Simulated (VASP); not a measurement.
The system is Cr.

```
Cr
1.0
     2.39282    0.00000    0.00000
     0.00000    2.39282    0.00000
     0.00000    0.00000    2.39282
Cr
1
Direct
  0.00000 0.00000 0.00000
```

```yaml
Program: VASP 6.6.1
Task: relaxation of cell and atoms
Functional: PBEsol
Potentials_or_basis: VASP PAW PBE potentials, release 64 (Cr_pv)
Cutoff: 600 eV
k_mesh: 8 × 8 × 8
Occupations: gaussian, width 0.1 eV
Spin: no spin polarisation
```

At the start: pressure -17.1 GPa; volume 13.70 Å³/atom.

How do energy, volume and symmetry change on relaxing?

Over 4 steps the energy falls by 76.4 meV/atom and the volume is 12.39 Å³/atom (-9.6 %); space group Pm-3m (No. 221, to 0.05 Å).

Step by step:
```tsv
step	energy change (eV)	largest force (eV/Å)	pressure (GPa)	volume (Å³)
1	0.0000	0.0000	-17.07	13.70
2	0.0485	0.0000	32.14	11.00
3	-0.0763	0.0000	-0.63	12.42
4	-0.0764	0.0000	0.03	12.39
```

Final structure:
```
Cr
1.0
     2.31388    0.00000    0.00000
     0.00000    2.31388    0.00000
     0.00000    0.00000    2.31388
Cr
1
Direct
  0.00000 0.00000 0.00000
```

Caveat: the PAW data sets were made with another functional, which shifts forces and pressure a little; the run has no spin polarisation.

The PBEsol cell relaxation behind this needed 9.3 s of wall time on one MPI rank of Intel Xeon Platinum 8559C (Emerald Rapids). Command: `mpirun -np 1 vasp_std > vasp.out`. The host was shared, so the time is rough.
